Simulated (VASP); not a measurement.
# AsHS (P4/nmm) in VASP: single point with r2SCAN

Aim: the single point of AsHS with r2SCAN.

All numbers are computed with VASP 6.6.1; they aren't measurements. Logs are shortened: lines on timing, memory, paths and dates and some standing lists are left out, and cuts for length are marked.

**1. The cell of the first run**

It takes space group P4/nmm (No. 129, tetragonal). The conventional cell has a = 3.495 Å, b = 3.495 Å, c = 7.349 Å, α = 90.00°, β = 90.00°, γ = 90.00°. As (site symmetry -4m2) has 4 As at 2.47 Å and 4 H at 2.64 Å and 4 S at 3.22 Å within 3.3 Å. Within 3.5 Å of S (site symmetry 4mm) lie 5 H at 2.58 to 2.66 Å and 8 S at 3.14 to 3.49 Å and 4 As at 3.22 Å. Within 3.5 Å of H (site symmetry 4mm) lie 5 S at 2.58 to 2.66 Å and 4 As at 2.64 Å and 4 H at 3.49 Å.

**2. Single point, r2SCAN**

POSCAR

```
AsHS
1.0
    3.4948650000      0.0000000000      0.0000000000
    0.0000000000      3.4948650000      0.0000000000
    0.0000000000      0.0000000000      7.3487850000
As S H
2 2 2
Direct
    0.0000000000      0.0000000000      0.0000000000
    0.5000000000      0.5000000000      0.0000000000
    0.5000000000      0.0000000000      0.6315000000
    0.0000000000      0.5000000000      0.3685000000
    0.5000000000      0.0000000000      0.2696000000
    0.0000000000      0.5000000000      0.7304000000
```

INCAR.step1

```
PREC = Accurate ; ENCUT = 550
ISMEAR = -1 ; SIGMA = 0.0558
LREAL = F ; LASPH = T
NELM = 120 ; NBANDS = 21
GGA = PE ; ALGO = Normal
EDIFF = 1E-5 ; LWAVE = T
LCHARG = F ; GGA_COMPAT = F
```

INCAR.step2

```
PREC = Accurate ; ENCUT = 550
EDIFF = 1E-6 ; ISMEAR = -1
SIGMA = 0.0558 ; LREAL = F
LASPH = T ; NELM = 120
ALGO = Normal ; ISIF = 2
LWAVE = F ; LCHARG = T
METAGGA = R2SCAN ; LMIXTAU = T
LELF = T ; LVHAR = T
NBANDS = 21 ; ISTART = 1
GGA_COMPAT = F
```

KPOINTS

```
regular mesh
0
Gamma
  10 10 5
```

Potentials or basis: VASP PAW PBE potentials, release 64 (As, S, H).

The run is started by

```sh
$ cat potpaw_PBE.64/As/POTCAR potpaw_PBE.64/S/POTCAR potpaw_PBE.64/H/POTCAR > POTCAR
$ cp INCAR.step1 INCAR
$ mpirun -np 1 vasp_std > vasp.out
$ cp INCAR.step2 INCAR
$ mpirun -np 1 vasp_std > vasp.out
```

OUTCAR:

```text
PREC = Accurate
   ENCUT = 550
   EDIFF = 1E-6
   ISMEAR = -1
   LREAL = F
   LASPH = T
   NELM = 120
   ISIF = 2
   METAGGA = R2SCAN
   ISTART = 1

 ion  position               nearest neighbor table
   1  0.000  0.000  0.000-   2 2.47   2 2.47   2 2.47   2 2.47
   2  0.500  0.500  0.000-   1 2.47   1 2.47   1 2.47   1 2.47
   3  0.500  0.000  0.632-
   4  0.000  0.500  0.368-
   5  0.500  0.000  0.270-
   6  0.000  0.500  0.730-

  LATTYP: Found a simple tetragonal cell.
 ALAT       =     3.4948650000
 C/A-ratio  =     2.1027378740

  Lattice vectors:

 A1 = (   3.4948650000,   0.0000000000,   0.0000000000)
 A2 = (   0.0000000000,   3.4948650000,   0.0000000000)
 A3 = (   0.0000000000,   0.0000000000,   7.3487850000)

Analysis of symmetry for initial positions (statically):
=====================================================================
 Subroutine PRICEL returns:
 Original cell was already a primitive cell.

 Routine SETGRP: Setting up the symmetry group for a
 simple tetragonal supercell.

 Subroutine GETGRP returns: Found 16 space group operations
 (whereof  8 operations were pure point group operations)
 out of a pool of 16 trial point group operations.

The static configuration has the point symmetry D_2d.
 The point group associated with its full space group is D_4h.

Analysis of symmetry for dynamics (positions and initial velocities):
=====================================================================
 Subroutine PRICEL returns:
 Original cell was already a primitive cell.

 Routine SETGRP: Setting up the symmetry group for a
 simple tetragonal supercell.

 Subroutine GETGRP returns: Found 16 space group operations
 (whereof  8 operations were pure point group operations)
 out of a pool of 16 trial point group operations.

The dynamic configuration has the point symmetry D_2d.
 The point group associated with its full space group is D_4h.

 Subroutine INISYM returns: Found 16 space group operations
 (whereof  8 operations are pure point group operations),
 and found     1 'primitive' translations

----------------------------------------------------------------------------------------

                                     Primitive cell

  volume of cell :      89.7587

  direct lattice vectors                    reciprocal lattice vectors
     3.494865000  0.000000000  0.000000000     0.286134085  0.000000000  0.000000000
     0.000000000  3.494865000  0.000000000     0.000000000  0.286134085  0.000000000
     0.000000000  0.000000000  7.348785000     0.000000000  0.000000000  0.136076916

  length of vectors
     3.494865000  3.494865000  7.348785000     0.286134085  0.286134085  0.136076916

  position of ions in fractional coordinates (direct lattice)
     0.000000000  0.000000000  0.000000000
     0.500000000  0.500000000  0.000000000
     0.500000000  0.000000000  0.631500000
     0.000000000  0.500000000  0.368500000
     0.500000000  0.000000000  0.269600000
     0.000000000  0.500000000  0.730400000

  ion indices of the primitive-cell ions
   primitive index   ion index
                 1           1
                 2           2
                 3           3
                 4           4
                 5           5
                 6           6

----------------------------------------------------------------------------------------

 KPOINTS: regular mesh

Automatic generation of k-mesh.
 Grid dimensions read from file:
 generate k-points for:   10   10    5

 Generating k-lattice:

  Cartesian coordinates                     Fractional coordinates (reciprocal lattice)
     0.028613409  0.000000000  0.000000000     0.100000000  0.000000000  0.000000000
     0.000000000  0.028613409  0.000000000     0.000000000  0.100000000  0.000000000
     0.000000000  0.000000000  0.027215383     0.000000000  0.000000000  0.200000000

  Length of vectors
     0.028613409  0.028613409  0.027215383

  Shift w.r.t. Gamma in fractional coordinates (k-lattice)
     0.000000000  0.000000000  0.000000000

 Subroutine IBZKPT returns following result:
 ===========================================

 Found     63 irreducible k-points:

 Following reciprocal coordinates:
            Coordinates               Weight
  0.000000  0.000000  0.000000      1.000000
  0.100000  0.000000  0.000000      4.000000
  0.200000  0.000000  0.000000      4.000000
  0.300000  0.000000  0.000000      4.000000
  0.400000  0.000000  0.000000      4.000000
  0.500000  0.000000  0.000000      2.000000
[... 16 lines left out ...]
  0.100000  0.000000  0.200000      8.000000
  0.200000  0.000000  0.200000      8.000000
 [... further k-points ...]
   k-points           NKPTS =     63   k-points in BZ     NKDIM =     63   number of bands    NBANDS=     21
   number of dos      NEDOS =    301   number of ions     NIONS =      6
   total plane-waves  NPLWV =  43904
   dimension x,y,z NGX =    28 NGY =   28 NGZ =   56
   dimension x,y,z NGXF=    56 NGYF=   56 NGZF=  112
   ions per type =               2   2   2
   NGX,Y,Z   is equivalent  to a cutoff of  13.32, 13.32, 12.67 a.u.
   NGXF,Y,Z  is equivalent  to a cutoff of  26.64, 26.64, 25.34 a.u.
 SYSTEM =  unknown system
   PREC   = accura    normal or accurate (medium, high low for compatibility)
   ISTART =      1    job   : 0-new  1-cont  2-samecut
   ICHARG =      0    charge: 1-file 2-atom 10-const
   ISPIN  =      1    spin polarized calculation?
   LNONCOLLINEAR =      F non collinear calculations
   LSORBIT =      F    spin-orbit coupling
   LASPH  =      T    aspherical Exc in radial PAW
   ENCUT  =  550.0 eV  40.42 Ry    6.36 a.u.   6.68  6.68 14.05*2*pi/ulx,y,z
   NELM   =    120;   NELMIN=  2; NELMDL=  0     # of ELM steps
   EDIFF  = 0.1E-05   stopping-criterion for ELM
   LREAL  =      F    real-space projection
   EDIFFG = 0.1E-04   stopping-criterion for IOM
   NSW    =      0    number of steps for IOM
   IBRION =     -1    ionic relax: 0-MD 1-quasi-New 2-CG
   NFREE  =      0    steps in history (QN), initial steepest desc. (CG)
   ISIF   =      2    stress and relaxation
   ISYM   =      2    0-nonsym 1-usesym 2-fastsym
   POTIM  = 0.5000    time-step for ionic-motion
   TEBEG  =    0.0;   TEEND  =   0.0 temperature during run
   PSTRESS=    0.0 pullay stress
   NELECT =      24.0000    total number of electrons
   NUPDOWN=      -1.0000    fix difference up-down
   EMIN   =  10.00;   EMAX   =-10.00  energy-range for DOS
   EFERMI =   0.00;   METHOD = LEGACY
   ISMEAR =    -1;   SIGMA  =   0.06  broadening in eV -4-tet -1-fermi 0-gaus
   EFERMI_NEDOS =   21; number of points for ismear=-14 and -15
   IALGO  =     38    algorithm
   IMIX   =      4    mixing-type and parameters
     AMIX     =   0.40;   BMIX     =  1.00
     AMIX_MAG =   1.60;   BMIX_MAG =  1.00
  volume/ion in A,a.u.               =      14.96       100.95
  Fermi-wavevector in a.u.,A,eV,Ry     =   1.054678  1.993052 15.134375  1.112345
  Thomas-Fermi vector in A             =   2.189847
   LORBIT       =      0    0 simple, 1 ext, 2 COOP (PROOUT), +10 PAW based schemes
   METAGGA = R2SCAN    functional components
   LHFCALC =     F    Hartree Fock is set to
   AEXX    =    0.0000 exact exchange contribution
   IVDW    =     0    specifies the selected vdW correction
   LEPSILON=     F    determine dielectric tensor
   LRPA    =     F    only Hartree local field effects (RPA)
 non-spin polarized calculation
  energy-cutoff  :      550.00
  volume of cell :       89.76
 maximum number of plane-waves:      2651
 NGX is ok and might be reduce to    28

 number of electron      24.0000000 magnetization

 Free energy of the ion-electron system (eV)
  ---------------------------------------------------
  ext. energy  EPLUGINS =         0.00000000
  ---------------------------------------------------
  free energy    TOTEN  =       -44.08016181 eV

  energy without entropy =      -44.04577876  energy(sigma->0) =      -44.06297029

 E-fermi :   4.3345     XC(G=0): -10.6097

 val. band max:        4.3343071215   @ k =   0.0000   0.0000   0.0000
 cond. band min:       4.3463205092   @ k =   0.5000   0.3000   0.4000
 fundamental gap:      0.0120133877
 Fermi energy:         4.3344664268

 k-point     1 :       0.0000    0.0000    0.0000
  band No.  band energies     occupation
      1     -12.0699      2.00000
      2      -9.1752      2.00000
      3      -7.9758      2.00000
      4      -1.5026      2.00000
      5      -1.0781      2.00000
      6      -0.0011      2.00000
[... 13 lines left out ...]
     20      11.9509      0.00000
     21      13.6448      0.00000

 k-point     2 :       0.1000    0.0000    0.0000
  band No.  band energies     occupation
      1     -11.9469      2.00000
      2      -9.1005      2.00000
      3      -7.9414      2.00000
      4      -2.4512      2.00000
      5      -1.5116      2.00000
      6       0.1382      2.00000
[... 13 lines left out ...]
     20      12.2898      0.00000
     21      13.6273      0.00000

 k-point     3 :       0.2000    0.0000    0.0000
  band No.  band energies     occupation
      1     -11.5791      2.00000
      2      -8.8844      2.00000
      3      -7.8650      2.00000
      4      -4.2394      2.00000
      5      -1.5967      2.00000
      6       0.5538      2.00000
[... 13 lines left out ...]
     20      13.0009      0.00000
     21      13.5775      0.00000

 k-point     4 :       0.3000    0.0000    0.0000
  band No.  band energies     occupation
      1     -10.9701      2.00000
      2      -8.5533      2.00000
      3      -7.8409      2.00000
      4      -5.8997      2.00000
      5      -1.7330      2.00000
      6       0.2313      2.00000
[... 13 lines left out ...]
     20      13.2386      0.00000
     21      13.5021      0.00000

 k-point     5 :       0.4000    0.0000    0.0000
  band No.  band energies     occupation
      1     -10.1303      2.00000
      2      -8.1559      2.00000
      3      -8.1401      2.00000
      4      -7.1724      2.00000
      5      -1.7505      2.00000
      6      -0.7570      2.00000
[... 13 lines left out ...]
     20      13.5502      0.00000
     21      13.6081      0.00000

 k-point     6 :       0.5000    0.0000    0.0000
  band No.  band energies     occupation
      1      -9.0999      2.00000
      2      -9.0999      2.00000
      3      -7.7463      2.00000
      4      -7.7463      2.00000
      5      -1.4441      2.00000
      6      -1.4441      2.00000
[... 13 lines left out ...]
     20      13.0805      0.00000
     21      13.8899      0.00000

 k-point     7 :       0.1000    0.1000    0.0000
  band No.  band energies     occupation
      1     -11.8242      2.00000
      2      -9.0267      2.00000
      3      -7.9076      2.00000
      4      -2.8868      2.00000
      5      -1.6249      2.00000
      6      -0.5109      2.00000
[... 13 lines left out ...]
     20      12.6337      0.00000
     21      12.9122      0.00000
[... 291 lines left out ...]
      1      -7.7911      2.00000
      2      -7.7911      2.00000
      3      -7.0607      2.00000
      4      -7.0607      2.00000
      5      -3.0894      2.00000
      6      -3.0894      2.00000
[... 13 lines left out ...]
     20      12.9470      0.00000
     21      14.6056      0.00000

 k-point    21 :       0.5000    0.5000    0.0000
  band No.  band energies     occupation
      1      -7.6170      2.00000
      2      -7.6170      2.00000
      3      -6.8785      2.00000
      4      -6.8785      2.00000
      5      -3.6311      2.00000
      6      -3.6311      2.00000
[... 13 lines left out ...]
     20      12.7240      0.00000
     21      15.5167      0.00000

 k-point    22 :       0.0000    0.0000    0.2000
  band No.  band energies     occupation
      1     -12.0544      2.00000
      2      -9.3323      2.00000
      3      -7.7717      2.00000
      4      -1.6657      2.00000
      5      -1.0778      2.00000
      6       0.0060      2.00000
[... 13 lines left out ...]
     20      12.1483      0.00000
     21      13.4025      0.00000

 k-point    23 :       0.1000    0.0000    0.2000
  band No.  band energies     occupation
      1     -11.9312      2.00000
      2      -9.2566      2.00000
      3      -7.7436      2.00000
      4      -2.4465      2.00000
      5      -1.6282      2.00000
      6       0.1454      2.00000
[... 13 lines left out ...]
     20      12.3924      0.00000
     21      13.4470      0.00000

 k-point    24 :       0.2000    0.0000    0.2000
  band No.  band energies     occupation
      1     -11.5627      2.00000
      2      -9.0385      2.00000
      3      -7.6845      2.00000
      4      -4.2411      2.00000
      5      -1.5863      2.00000
      6       0.5618      2.00000
[... 13 lines left out ...]
     20      13.0041      0.00000
     21      13.5444      0.00000

 [... further k-points ...]

------------------------ aborting loop because EDIFF is reached ----------------------------------------

  FORCE on cell =-STRESS in cart. coord.  units (eV):
  Direction    XX          YY          ZZ          XY          YZ          ZX
  --------------------------------------------------------------------------------------
  -------------------------------------------------------------------------------------
  Total        1.7490374      1.7490374     -5.9250836      0.0000000      0.0000000      0.0000000
  in kB       31.2200301     31.2200301   -105.7617711      0.0000000      0.0000000      0.0000000
  external PRESSURE =     -14.4405703 kB  Pullay stress =       0.0000000 kB

 VOLUME and BASIS-vectors are now :
 -----------------------------------------------------------------------------
  energy-cutoff  :      550.00
  volume of cell :       89.76
      direct lattice vectors                 reciprocal lattice vectors
     3.494865000  0.000000000  0.000000000     0.286134085  0.000000000  0.000000000
     0.000000000  3.494865000  0.000000000     0.000000000  0.286134085  0.000000000
     0.000000000  0.000000000  7.348785000     0.000000000  0.000000000  0.136076916

 POSITION                                       TOTAL-FORCE (eV/Angst)
 -----------------------------------------------------------------------------------
      0.00000      0.00000      0.00000        -0.000000     -0.000000      0.000000
      1.74743      1.74743      0.00000         0.000000      0.000000      0.000000
      1.74743      0.00000      4.64076        -0.000000      0.000000      0.406048
      0.00000      1.74743      2.70803        -0.000000     -0.000000     -0.406048
      1.74743      0.00000      1.98123        -0.000000      0.000000      0.258404
      0.00000      1.74743      5.36755        -0.000000      0.000000     -0.258404
 -----------------------------------------------------------------------------------
    total drift:                                0.000000      0.000000     -0.000000

  FREE ENERGIE OF THE ION-ELECTRON SYSTEM (eV)
  ---------------------------------------------------
  free  energy   TOTEN  =       -44.0801618132 eV

  energy  without entropy=      -44.0457787602  energy(sigma->0) =      -44.06297029
```

Wall time 4.9 min (1 thread of Intel Xeon 8481C, shared host); peak memory 0.29 GiB.

Results:

```yaml
Free_energy: -44.0802 eV
Pressure: -1.4 GPa
Largest_force: 0.406 eV/Å
Band_gap_on_the_k_mesh: zero (bands 12 and 13 overlap by 1.46 eV)
```

Forces in eV/Å, atoms in the order of the input:
```
As   0.000  0.000  0.000
As   0.000  0.000  0.000
S    0.000  0.000  0.406
S    0.000  0.000 -0.406
H    0.000  0.000  0.258
H    0.000  0.000 -0.258
```

Levels at points of the mesh, in eV from the Fermi level:
```csv
k point,band 9,band 10,band 11,band 12,band 13,band 14,band 15,band 16
"(0.00, 0.00, 0.00)",-1.22,-1.22,-0.75,0.00,0.19,0.19,0.69,2.90
"(0.50, 0.00, 0.00)",-1.04,-1.04,-0.71,-0.71,0.07,0.07,1.19,1.19
"(0.50, 0.50, 0.00)",-3.03,-3.03,-2.85,-2.85,0.15,0.15,1.05,1.05
```

Caveat: the stress differs along the axes, from -11 to 3 GPa; the PAW data sets were made with another functional, which shifts forces and pressure a little.
